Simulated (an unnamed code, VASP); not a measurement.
## Two plane-wave programs on AlP

Contents of POSCAR:

```
AlP
1.0
    0.0000000000      2.7534005762      2.7534005762
    2.7534005762      0.0000000000      2.7534005762
    2.7534005762      2.7534005762      0.0000000000
Al P
1 1
Direct
    0.0000000000      0.0000000000      0.0000000000
    0.2500000000      0.2500000000      0.2500000000
```

Contents of INCAR.step1:

```
  PREC = Accurate
  ENCUT = 550
  ISMEAR = 0
  SIGMA = 0.02
  LREAL = F
  LASPH = T
  NELM = 120
  NBANDS = 11
  GGA = PE
  ALGO = Normal
  EDIFF = 1E-5
  LWAVE = T
  LCHARG = F
  GGA_COMPAT = F
```

The input INCAR.step2:

```
  PREC = Accurate
  ENCUT = 550
  EDIFF = 1E-6
  ISMEAR = 0
  SIGMA = 0.02
  LREAL = F
  LASPH = T
  NELM = 120
  ALGO = Normal
  ISIF = 2
  LWAVE = F
  LCHARG = F
  METAGGA = R2SCAN
  LMIXTAU = T
  NBANDS = 11
  ISTART = 1
  GGA_COMPAT = F
```

Contents of KPOINTS:

```
Automatic mesh
0
Gamma
  8 8 8
```

Input for the unnamed code:

```yaml
crystal:
  lattice:
    - [0.0, 2.7534005762, 2.7534005762]
    - [2.7534005762, 0.0, 2.7534005762]
    - [2.7534005762, 2.7534005762, 0.0]
  atoms:
    - { symbol: Al, position: [0.0, 0.0, 0.0] }
    - { symbol: P, position: [0.25, 0.25, 0.25] }
basis:
  ecutwfc: 500
kpoints:
  mp_grid: { grid: [8, 8, 8] }
  band_path:
    path:
      - [[0.0, 0.0, 0.0], [-0.5, -0.5, 0.0], [-0.375, -0.375, 0.25]]
      - [[-0.375, 0.0, 0.375], [0.0, 0.0, 0.0], [0.0, 0.0, 0.5], [-0.5, -0.25, 0.25], [-0.5, -0.5, 0.0]]
    npoints: 14
hamiltonian:
  xc: r2scan
scf:
  occupations: { method: gaussian, width: 0.02 }
  n_extra_bands: 6
output:
  forces: true
  stress: true
  eigenvalues: true
  populations: true
  dos: { projected: true, de: 0.02, nscf_kmesh: { grid: [12, 12, 12] } }
  bader: true
  write_density: true
  write_potential: true
  elf: true
  volumetric_format: npy
```

Alike in both runs: task single point; functional r2SCAN; k mesh 8 × 8 × 8; occupations gaussian, width 0.02 eV; no spin polarisation.

|  | VASP | unnamed code |
| --- | --- | --- |
| version | VASP 6.6.1 | unnamed code |
| potentials or method | VASP PAW PBE potentials, release 64 (Al, P) | scalar-relativistic, plane waves, PAW |
| plane-wave cutoff (eV) | 550 | 500 |
| valence electrons in the cell | 8 | 8 |

|  | VASP | unnamed code | unnamed code less VASP |
| --- | --- | --- | --- |
| gap on the k mesh at the Fermi level (eV) | 1.96 | 1.95 | -0.002 |
| least direct gap on the mesh (eV) | 3.77 | 3.77 | -0.001 |
| pressure (GPa) | -1.6 | -1.3 | +0.29 |

VASP's potentials were made for PBE, not for r2SCAN. The functional is the same, so the differences come from potentials, cutoffs and numerics.

Run times:

- unnamed code: 27 s of wall time on 1 thread of an Arm Neoverse V1, started by `dft run input.yaml --threads 1 --pin off --max-ram 2560MiB --backend cpu --events-out ev --progress --plain --runs-dir out`.

Each run was timed once on a shared host, so it is rough. A time includes anything else that the run computed. The unnamed code was a development build.
